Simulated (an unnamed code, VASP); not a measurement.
**Al8H in VASP and in the unnamed code**

The input INCAR:

```
PREC = Accurate
ENCUT = 520
EDIFF = 1E-6
ISMEAR = 0
SIGMA = 0.1
LREAL = Auto
LASPH = True
NELM = 60
ALGO = Normal
ISIF = 2
LWAVE = False
LCHARG = True
LDIPOL = True
IDIPOL = 3
DIPOL = 0.5 0.5 0.291
GGA = PE
LELF = True
LVHAR = True
LVACPOTAV = True
NBANDS = 40
```

KPOINTS

```
Automatic mesh
0
Gamma
  5 4 1
```

POSCAR

```
Al8H
1.0
    5.7143028096      0.0000000000      0.0000000000
    0.0000000000      8.0812445328      0.0000000000
    0.0000000000      0.0000000000     22.2437981863
Al H
16 2
Direct
    0.2500000000      0.2500000000      0.1798254042
    0.2500000000      0.7500000000      0.1798254042
    0.7500000000      0.2500000000      0.1798254042
    0.7500000000      0.7500000000      0.1798254042
    0.0000000000      0.0000000000      0.2440489550
    0.0000000000      0.5000000000      0.2440489550
    0.5000000000      0.0000000000      0.2440489550
    0.5000000000      0.5000000000      0.2440489550
    0.2500000000      0.2500000000      0.3102692916
    0.2500000000      0.7500000000      0.3102692916
    0.7500000000      0.2500000000      0.3102692916
    0.7500000000      0.7500000000      0.3102692916
    0.0000000000      0.0000000000      0.3706110853
    0.0000000000      0.5000000000      0.3706110853
    0.5000000000      0.0000000000      0.3706110853
    0.5000000000      0.5000000000      0.3706110853
    0.7500000000     -0.0568600539      0.4052274756
    0.7500000000      0.0568600539      0.4052274756
```

Input for the unnamed code:

```yaml
crystal:
  lattice:
    - [5.7143028096, 0.0, 0.0]
    - [0.0, 8.0812445328, 0.0]
    - [0.0, 0.0, 22.2437981863]
  atoms:
    - { symbol: Al, position: [0.25, 0.25, 0.1798254042] }
    - { symbol: Al, position: [0.25, 0.75, 0.1798254042] }
    - { symbol: Al, position: [0.75, 0.25, 0.1798254042] }
    - { symbol: Al, position: [0.75, 0.75, 0.1798254042] }
    - { symbol: Al, position: [0.0, 0.0, 0.244048955] }
    - { symbol: Al, position: [0.0, 0.5, 0.244048955] }
    - { symbol: Al, position: [0.5, 0.0, 0.244048955] }
    - { symbol: Al, position: [0.5, 0.5, 0.244048955] }
    - { symbol: Al, position: [0.25, 0.25, 0.3102692916] }
    - { symbol: Al, position: [0.25, 0.75, 0.3102692916] }
    - { symbol: Al, position: [0.75, 0.25, 0.3102692916] }
    - { symbol: Al, position: [0.75, 0.75, 0.3102692916] }
    - { symbol: Al, position: [0.0, 0.0, 0.3706110853] }
    - { symbol: Al, position: [0.0, 0.5, 0.3706110853] }
    - { symbol: Al, position: [0.5, 0.0, 0.3706110853] }
    - { symbol: Al, position: [0.5, 0.5, 0.3706110853] }
    - { symbol: H, position: [0.75, -0.0568600539, 0.4052274756] }
    - { symbol: H, position: [0.75, 0.0568600539, 0.4052274756] }
basis:
  ecutwfc: 420
kpoints:
  mp_grid: { grid: [5, 4, 1] }
hamiltonian:
  xc: pbe
scf:
  occupations: { method: gaussian, width: 0.1 }
output:
  forces: true
  eigenvalues: true
efield:
  axis: 3
  dipole_correction: true
  ramp_width: 0.04
```

Alike in both runs: task single point; functional PBE; k mesh 5 × 4 × 1; occupations gaussian, width 0.1 eV; no spin polarisation.

```csv
,VASP,unnamed code
version,VASP 6.6.1,unnamed code
potentials or method,"VASP PAW PBE potentials, release 64 (Al, H)","scalar-relativistic, plane waves, PAW"
plane-wave cutoff (eV),520,420
valence electrons in the cell,50,50
```

|  | VASP | unnamed code | unnamed code less VASP |
| --- | --- | --- | --- |
| gap on the k mesh at the Fermi level (eV) | none | none | - |
| rms of the force components (eV/Å) | 0.739 | 0.742 | +0.0030 |
| work function, face that differs most (eV) | 4.04 | 4.04 | -0.003 |

Atom by atom the forces differ by 0.003 eV/Å (rms over components). A gap of «none» marks a metal or a gap that the smearing closes.

Time and hardware:

- unnamed code: 29 s of wall time on 1 thread of an Intel Xeon Platinum 8259CL (Skylake/Cascade Lake), started by `dft run input.yaml --threads 1 --pin off --max-ram 3072MiB --backend cpu --events-out ev --progress --plain --runs-dir out`.

Each time is that of a single run on a shared host, so it is rough. A time includes anything else that the run computed. The unnamed code was a development build. These times show the scale of the cost.
